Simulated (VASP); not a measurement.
# GaPH2 in VASP: further runs

Runs on GaPH2. Level: PBE+D3(BJ). Tasks: single point.

All numbers are computed with VASP 6.6.1; they aren't measurements. Logs are shortened: lines on timing, memory, paths and dates and some standing lists are left out, and cuts for length are marked.

**1. The cell of the first run**

The cell holds a slab with vacuum, 4 atoms: a = 3.955 Å, b = 3.955 Å, c = 32.000 Å, α = 90.00°, β = 90.00°, γ = 120.00°.

**2. Single point, PBE+D3(BJ)**

File INCAR:

```
PREC = Accurate
ENCUT = 400
EDIFF = 1E-6
ISMEAR = 0
SIGMA = 0.02
LREAL = F
LASPH = T
NELM = 120
ALGO = Normal
ISIF = 2
LWAVE = F
LCHARG = F
LDIPOL = T
IDIPOL = 3
DIPOL = 0.5 0.5 0.501
GGA = PE
IVDW = 12
NBANDS = 18
GGA_COMPAT = F
NELMDL = -8
```

File KPOINTS:

```
regular mesh
0
Gamma
  9 9 1
```

File POSCAR:

```
GaPH2
1.0
    3.9550000000      0.0000000000      0.0000000000
   -1.9775000000      3.4251304720      0.0000000000
    0.0000000000      0.0000000000     32.0000000000
Ga P H
1 1 2
Direct
    0.3333333333      0.6666666667      0.5118176570
    0.6666666667      0.3333333333      0.4886367597
    0.3333333333      0.6666666667      0.5579296116
    0.6666666667      0.3333333333      0.4465233616
```

Potentials or basis: VASP PAW PBE potentials, release 64 (Ga_d, P, H).

Started as:

```
> cat potpaw_PBE.64/Ga_d/POTCAR potpaw_PBE.64/P/POTCAR potpaw_PBE.64/H/POTCAR > POTCAR
> mpirun -np 1 vasp_std > vasp.out
```

OUTCAR:

```text
PREC = Accurate
   ENCUT = 400
   EDIFF = 1E-6
   ISMEAR = 0
   LREAL = F
   LASPH = T
   NELM = 120
   ISIF = 2
   GGA = PE
   IVDW = 12
   NELMDL = -8
 IVDW          = 12

 ion  position               nearest neighbor table
   1  0.333  0.667  0.512-   3 1.48   2 2.40   2 2.40   2 2.40
   2  0.667  0.333  0.489-   4 1.35   1 2.40   1 2.40   1 2.40
   3  0.333  0.667  0.558-   1 1.48
   4  0.667  0.333  0.447-   2 1.35

  LATTYP: Found a hexagonal cell.
 ALAT       =     3.9550000000
 C/A-ratio  =     8.0910240202

  Lattice vectors:

 A1 = (   3.9550000000,   0.0000000000,   0.0000000000)
 A2 = (  -1.9775000000,   3.4251304720,   0.0000000000)
 A3 = (   0.0000000000,   0.0000000000,  32.0000000000)

Analysis of symmetry for initial positions (statically):
=====================================================================
 Subroutine PRICEL returns:
 Original cell was already a primitive cell.

 Routine SETGRP: Setting up the symmetry group for a
 hexagonal supercell.

 Subroutine GETGRP returns: Found  6 space group operations
 (whereof  6 operations were pure point group operations)
 out of a pool of 24 trial point group operations.

The static configuration has the point symmetry C_3v.

Analysis of symmetry for dynamics (positions and initial velocities):
=====================================================================
 Subroutine PRICEL returns:
 Original cell was already a primitive cell.

 Routine SETGRP: Setting up the symmetry group for a
 hexagonal supercell.

 Subroutine GETGRP returns: Found  6 space group operations
 (whereof  6 operations were pure point group operations)
 out of a pool of 24 trial point group operations.

The dynamic configuration has the point symmetry C_3v.

 Subroutine INISYM returns: Found  6 space group operations
 (whereof  6 operations are pure point group operations),
 and found     1 'primitive' translations

----------------------------------------------------------------------------------------

                                     Primitive cell

  volume of cell :     433.4845

  direct lattice vectors                    reciprocal lattice vectors
     3.955000000  0.000000000  0.000000000     0.252844501  0.145979841  0.000000000
    -1.977500000  3.425130472  0.000000000     0.000000000  0.291959681  0.000000000
     0.000000000  0.000000000 32.000000000     0.000000000  0.000000000  0.031250000

  length of vectors
     3.955000000  3.955000000 32.000000000     0.291959681  0.291959681  0.031250000

  position of ions in fractional coordinates (direct lattice)
     0.333333333  0.666666667  0.511817657
     0.666666667  0.333333333  0.488636760
     0.333333333  0.666666667  0.557929612
     0.666666667  0.333333333  0.446523362

  ion indices of the primitive-cell ions
   primitive index   ion index
                 1           1
                 2           2
                 3           3
                 4           4

----------------------------------------------------------------------------------------

 KPOINTS: regular mesh

Automatic generation of k-mesh.
 Grid dimensions read from file:
 generate k-points for:    9    9    1

 Generating k-lattice:

  Cartesian coordinates                     Fractional coordinates (reciprocal lattice)
     0.028093833  0.016219982  0.000000000     0.111111111 -0.000000000  0.000000000
     0.000000000  0.032439965  0.000000000     0.000000000  0.111111111  0.000000000
     0.000000000  0.000000000  0.031250000     0.000000000  0.000000000  1.000000000

  Length of vectors
     0.032439965  0.032439965  0.031250000

  Shift w.r.t. Gamma in fractional coordinates (k-lattice)
     0.000000000  0.000000000  0.000000000

 Subroutine IBZKPT returns following result:
 ===========================================

 Found     12 irreducible k-points:

 Following reciprocal coordinates:
            Coordinates               Weight
  0.000000  0.000000  0.000000      1.000000
  0.111111  0.000000  0.000000      6.000000
  0.222222 -0.000000  0.000000      6.000000
  0.333333  0.000000  0.000000      6.000000
  0.444444 -0.000000  0.000000      6.000000
  0.111111  0.111111  0.000000      6.000000
  0.222222  0.111111  0.000000     12.000000
  0.333333  0.111111  0.000000     12.000000
  0.444444  0.111111  0.000000      6.000000
  0.222222  0.222222  0.000000      6.000000
  0.333333  0.222222  0.000000     12.000000
  0.333333  0.333333  0.000000      2.000000
   k-points           NKPTS =     12   k-points in BZ     NKDIM =     12   number of bands    NBANDS=     18
   number of dos      NEDOS =    301   number of ions     NIONS =      4
   total plane-waves  NPLWV = 164640
   dimension x,y,z NGX =    28 NGY =   28 NGZ =  210
   dimension x,y,z NGXF=    56 NGYF=   56 NGZF=  420
   ions per type =               1   1   2
   NGX,Y,Z   is equivalent  to a cutoff of  11.77, 11.77, 10.91 a.u.
   NGXF,Y,Z  is equivalent  to a cutoff of  23.54, 23.54, 21.82 a.u.
 SYSTEM =  unknown system
   PREC   = accura    normal or accurate (medium, high low for compatibility)
   ISTART =      0    job   : 0-new  1-cont  2-samecut
   ICHARG =      2    charge: 1-file 2-atom 10-const
   ISPIN  =      1    spin polarized calculation?
   LNONCOLLINEAR =      F non collinear calculations
   LSORBIT =      F    spin-orbit coupling
   LASPH  =      T    aspherical Exc in radial PAW
   ENCUT  =  400.0 eV  29.40 Ry    5.42 a.u.   6.45  6.45 52.18*2*pi/ulx,y,z
   NELM   =    120;   NELMIN=  2; NELMDL= -8     # of ELM steps
   EDIFF  = 0.1E-05   stopping-criterion for ELM
   LREAL  =      F    real-space projection
   EDIFFG = 0.1E-04   stopping-criterion for IOM
   NSW    =      0    number of steps for IOM
   IBRION =     -1    ionic relax: 0-MD 1-quasi-New 2-CG
   NFREE  =      0    steps in history (QN), initial steepest desc. (CG)
   ISIF   =      2    stress and relaxation
   ISYM   =      2    0-nonsym 1-usesym 2-fastsym
   POTIM  = 0.5000    time-step for ionic-motion
   TEBEG  =    0.0;   TEEND  =   0.0 temperature during run
   PSTRESS=    0.0 pullay stress
   NELECT =      20.0000    total number of electrons
   NUPDOWN=      -1.0000    fix difference up-down
   EMIN   =  10.00;   EMAX   =-10.00  energy-range for DOS
   EFERMI =   0.00;   METHOD = LEGACY
   ISMEAR =     0;   SIGMA  =   0.02  broadening in eV -4-tet -1-fermi 0-gaus
   EFERMI_NEDOS =   21; number of points for ismear=-14 and -15
   IALGO  =     38    algorithm
   IMIX   =      4    mixing-type and parameters
     AMIX     =   0.40;   BMIX     =  1.00
     AMIX_MAG =   1.60;   BMIX_MAG =  1.00
  volume/ion in A,a.u.               =     108.37       731.32
  Fermi-wavevector in a.u.,A,eV,Ry     =   0.587165  1.109581  4.690785  0.344763
  Thomas-Fermi vector in A             =   1.633932
   LORBIT       =      0    0 simple, 1 ext, 2 COOP (PROOUT), +10 PAW based schemes
   GGA     = PE    functional components
   LHFCALC =     F    Hartree Fock is set to
   AEXX    =    0.0000 exact exchange contribution
   IVDW    =    12    specifies the selected vdW correction
   LEPSILON=     F    determine dielectric tensor
   LRPA    =     F    only Hartree local field effects (RPA)
 non-spin polarized calculation
 Gauss-broadening in eV      SIGMA  =   0.02
  energy-cutoff  :      400.00
  volume of cell :      433.48
 maximum number of plane-waves:      7935
 NGX is ok and might be reduce to    28
   NGX = 13   NGY = 13   NGZ =105

 dipolmoment           0.000000      0.000000     -0.000007 electrons x Angstroem

 number of electron      20.0000008 magnetization

 dipolmoment           0.000000      0.000000      0.110125 electrons x Angstroem

 Free energy of the ion-electron system (eV)
  ---------------------------------------------------
  ext. energy  EPLUGINS =         0.00000000
  ---------------------------------------------------
  free energy    TOTEN  =       -15.31779482 eV

  energy without entropy =      -15.31779482  energy(sigma->0) =      -15.31779482

 E-fermi :  -4.4109     XC(G=0):  -1.5373

 val. band max:       -4.5570064639   @ k =   0.0000   0.0000   0.0000
 cond. band min:      -2.3564982911   @ k =   0.0000   0.0000   0.0000
 fundamental gap:      2.2005081728
 Fermi energy:        -4.4109422277

 k-point     1 :       0.0000    0.0000    0.0000
  band No.  band energies     occupation
      1     -18.2003      2.00000
      2     -18.1332      2.00000
      3     -18.1332      2.00000
      4     -18.0026      2.00000
      5     -18.0026      2.00000
      6     -15.7288      2.00000
[... 10 lines left out ...]
     17       1.1246      0.00000
     18       1.6900      0.00000

 k-point     2 :       0.1111    0.0000    0.0000
  band No.  band energies     occupation
      1     -18.1996      2.00000
      2     -18.1372      2.00000
      3     -18.1287      2.00000
      4     -18.0059      2.00000
      5     -18.0030      2.00000
      6     -15.6236      2.00000
[... 10 lines left out ...]
     17       1.3179      0.00000
     18       1.8429      0.00000

 k-point     3 :       0.2222   -0.0000    0.0000
  band No.  band energies     occupation
      1     -18.2006      2.00000
      2     -18.1442      2.00000
      3     -18.1173      2.00000
      4     -18.0135      2.00000
      5     -18.0038      2.00000
      6     -15.3309      2.00000
[... 10 lines left out ...]
     17       1.9062      0.00000
     18       2.1824      0.00000

 k-point     4 :       0.3333    0.0000    0.0000
  band No.  band energies     occupation
      1     -18.2076      2.00000
      2     -18.1465      2.00000
      3     -18.1042      2.00000
      4     -18.0208      2.00000
      5     -18.0046      2.00000
      6     -14.9327      2.00000
[... 10 lines left out ...]
     17       2.5774      0.00000
     18       2.8717      0.00000

 k-point     5 :       0.4444   -0.0000    0.0000
  band No.  band energies     occupation
      1     -18.2147      2.00000
      2     -18.1455      2.00000
      3     -18.0957      2.00000
      4     -18.0251      2.00000
      5     -18.0051      2.00000
      6     -14.6119      2.00000
[... 10 lines left out ...]
     17       3.3828      0.00000
     18       3.6471      0.00000

 k-point     6 :       0.1111    0.1111    0.0000
  band No.  band energies     occupation
      1     -18.1994      2.00000
      2     -18.1429      2.00000
      3     -18.1208      2.00000
      4     -18.0111      2.00000
      5     -18.0038      2.00000
      6     -15.4242      2.00000
[... 10 lines left out ...]
     17       1.8169      0.00000
     18       2.0988      0.00000

 k-point     7 :       0.2222    0.1111    0.0000
  band No.  band energies     occupation
      1     -18.2027      2.00000
      2     -18.1478      2.00000
      3     -18.1092      2.00000
      4     -18.0177      2.00000
      5     -18.0051      2.00000
      6     -15.0743      2.00000
[... 10 lines left out ...]
     17       2.2691      0.00000
     18       2.4779      0.00000

 k-point     8 :       0.3333    0.1111    0.0000
  band No.  band energies     occupation
      1     -18.2094      2.00000
      2     -18.1478      2.00000
      3     -18.0996      2.00000
      4     -18.0225      2.00000
      5     -18.0063      2.00000
      6     -14.6990      2.00000
[... 10 lines left out ...]
     17       3.0723      0.00000
     18       3.3800      0.00000

 k-point     9 :       0.4444    0.1111    0.0000
  band No.  band energies     occupation
      1     -18.2128      2.00000
      2     -18.1469      2.00000
      3     -18.0960      2.00000
      4     -18.0242      2.00000
      5     -18.0067      2.00000
      6     -14.5233      2.00000
[... 10 lines left out ...]
     17       3.6614      0.00000
     18       3.7545      0.00000

 k-point    10 :       0.2222    0.2222    0.0000
  band No.  band energies     occupation
      1     -18.2049      2.00000
      2     -18.1503      2.00000
      3     -18.1021      2.00000
      4     -18.0203      2.00000
      5     -18.0079      2.00000
      6     -14.7351      2.00000
[... 10 lines left out ...]
     17       2.4709      0.00000
     18       3.0127      0.00000

 k-point    11 :       0.3333    0.2222    0.0000
  band No.  band energies     occupation
      1     -18.2068      2.00000
      2     -18.1505      2.00000
      3     -18.0987      2.00000
      4     -18.0208      2.00000
      5     -18.0105      2.00000
      6     -14.4734      2.00000
[... 10 lines left out ...]
     17       3.4409      0.00000
     18       3.9643      0.00000

 k-point    12 :       0.3333    0.3333    0.0000
  band No.  band energies     occupation
      1     -18.2048      2.00000
      2     -18.1519      2.00000
      3     -18.0991      2.00000
      4     -18.0172      2.00000
      5     -18.0149      2.00000
      6     -14.3784      2.00000
[... 10 lines left out ...]
     17       4.0351      0.00000
     18       4.3974      0.00000

------------------------ aborting loop because EDIFF is reached ----------------------------------------

 vacuum level on the upper side and lower side of the slab       (xc-potential included)         0.711        -0.731

 Edisp (eV)   -0.34631

 E8    (eV) :    -0.1418

  FORCE on cell =-STRESS in cart. coord.  units (eV):
  Direction    XX          YY          ZZ          XY          YZ          ZX
  --------------------------------------------------------------------------------------
  -------------------------------------------------------------------------------------
  Total      -1.07098    -1.07098     4.36525     0.00000     0.00000    -0.00000
  in kB      -3.95839    -3.95839    16.13414     0.00000     0.00000    -0.00000
  external pressure =        2.74 kB  Pullay stress =        0.00 kB

 VOLUME and BASIS-vectors are now :
 -----------------------------------------------------------------------------
  energy-cutoff  :      400.00
  volume of cell :      433.48
      direct lattice vectors                 reciprocal lattice vectors
     3.955000000  0.000000000  0.000000000     0.252844501  0.145979841  0.000000000
    -1.977500000  3.425130472  0.000000000     0.000000000  0.291959681  0.000000000
     0.000000000  0.000000000 32.000000000     0.000000000  0.000000000  0.031250000

 POSITION                                       TOTAL-FORCE (eV/Angst)
 -----------------------------------------------------------------------------------
     -0.00000      2.28342     16.37817         0.000000      0.000000     -1.163722
      1.97750      1.14171     15.63638         0.000000     -0.000000      1.600201
     -0.00000      2.28342     17.85375        -0.000000     -0.000000      1.346602
      1.97750      1.14171     14.28875        -0.000000     -0.000000     -1.783081
 -----------------------------------------------------------------------------------
    total drift:                               -0.000001     -0.000000     -0.000123

  FREE ENERGIE OF THE ION-ELECTRON SYSTEM (eV)
  ---------------------------------------------------
  free  energy   TOTEN  =       -15.6641030503 eV

  energy  without entropy=      -15.6641030503  energy(sigma->0) =      -15.66410305

 vacuum level on the upper side and lower side of the slab         1.682         0.212
```

Wall time 2.6 min (1 thread of Intel Xeon 8481C, shared host); peak memory 0.46 GiB.

What came out:

| Property | Result |
| --- | --- |
| Free energy | -15.6641 eV |
| Largest force | 1.783 eV/Å |
| Band gap on the k mesh | 2.20 eV |
| Dispersion energy per atom | -0.087 eV |

Forces on the atoms (eV/Å):
```
Ga   0.000  0.000 -1.164
P    0.000  0.000  1.600
H    0.000  0.000  1.347
H    0.000  0.000 -1.783
```

Levels at points of the mesh, in eV from the valence-band top:
| k point | band 8 | band 9 | band 10 | band 11 | band 12 | band 13 |
| --- | --- | --- | --- | --- | --- | --- |
| (0.00, 0.00, 0.00) | -1.84 | 0.00 | 0.00 | 2.20 | 4.15 | 4.93 |

**3. Single point, PBE+D3(BJ)**

This run uses another cell than the first one.

File INCAR:

```
SYSTEM = GaPH2
PREC = Accurate ; ENCUT = 400
EDIFF = 1E-6 ; ISMEAR = 0
SIGMA = 0.02 ; LREAL = .False.
LASPH = .True. ; NELM = 120
ALGO = Normal ; ISIF = 2
LWAVE = .False. ; LCHARG = .False.
LDIPOL = .True. ; IDIPOL = 3
DIPOL = 0.5 0.5 0.501 ; GGA = PE
IVDW = 12 ; NBANDS = 18
GGA_COMPAT = .False. ; NELMDL = -8
```

File KPOINTS:

```
Automatic mesh
0
Gamma
  9 9 1
  0 0 0
```

File POSCAR:

```
GaPH2
1.0
    3.8780000000      0.0000000000      0.0000000000
   -1.9390000000      3.3584465159      0.0000000000
    0.0000000000      0.0000000000     32.0000000000
Ga P H
1 1 2
Direct
    0.3333333333      0.6666666667      0.5126086259
    0.6666666667      0.3333333333      0.4875160361
    0.3333333333      0.6666666667      0.5625233616
    0.6666666667      0.3333333333      0.4419296116
```

Potentials or basis: VASP PAW PBE potentials, release 64 (Ga_d, P, H).

Started as:

```
> cat potpaw_PBE.64/Ga_d/POTCAR potpaw_PBE.64/P/POTCAR potpaw_PBE.64/H/POTCAR > POTCAR
> mpirun -np 1 vasp_std > vasp.out
```

Wall time 1.9 min (1 thread of Intel Xeon 8481C, shared host); peak memory 0.44 GiB.

The run converged. Its results:

* Free energy: -15.7707 eV
* Largest force: 0.704 eV/Å
* Band gap on the k mesh: 2.51 eV
* Dispersion energy per atom: -0.089 eV

Forces on the atoms (eV/Å):
```
Ga   0.000  0.000  0.360
P    0.000  0.000 -0.525
H    0.000  0.000 -0.539
H    0.000  0.000  0.704
```

Levels at points of the mesh, in eV from the valence-band top:
| k point | band 8 | band 9 | band 10 | band 11 | band 12 | band 13 |
| --- | --- | --- | --- | --- | --- | --- |
| (0.00, 0.00, 0.00) | -2.01 | 0.00 | 0.00 | 2.51 | 3.66 | 4.70 |

(Continued in part 2 of 2.)
